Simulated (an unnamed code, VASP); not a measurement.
## H3C3Cl: VASP beside the unnamed code

```
C Cl H
1.0
    14.54383    0.00000    0.00000
     0.00000   15.04383    0.00000
     0.00000    0.00000   15.54383
C Cl H
3 1 3
Direct
  0.57699 0.41935 0.53186
  0.52210 0.47548 0.51034
  0.45562 0.54169 0.48495
  0.50968 0.64510 0.45223
  0.62569 0.36977 0.55082
  0.40923 0.55855 0.53811
  0.41465 0.51934 0.42983
```

Alike in both runs: task single point; functional PBE; dispersion D3(BJ); k mesh 1 × 1 × 1; occupations gaussian, width 0.005 eV; no spin polarisation.

|  | VASP | unnamed code |
| --- | --- | --- |
| version | VASP 6.6.1 | unnamed code |
| potentials or method | VASP PAW PBE potentials, release 64 (C, Cl, H) | scalar-relativistic, plane waves, PAW |
| plane-wave cutoff (eV) | 520 | 550 |
| valence electrons in the cell | 22 | 22 |

The unnamed code gave:

```
rms of the force components (eV/Å) : 0.004
```

Q: Estimate VASP's values.

A: rms of the force components (eV/Å): 0.041.

Atom by atom the forces differ by 0.041 eV/Å (rms over components).

Run times:

|  | VASP | unnamed code |
| --- | --- | --- |
| wall time | not given | 3.9 s |
| run on | 1 core | 2 threads |
| processor | Intel Xeon (Emerald Rapids) | AMD EPYC 7R13 (Zen 3) |
| GPUs | none | 1 NVIDIA H100 GPU |
| launch command | `mpirun -np 1 vasp_gam > vasp.out` | not recorded |

Each run was timed once on a shared host, so it is rough. A time includes anything else that the run computed. The unnamed code was a development build.
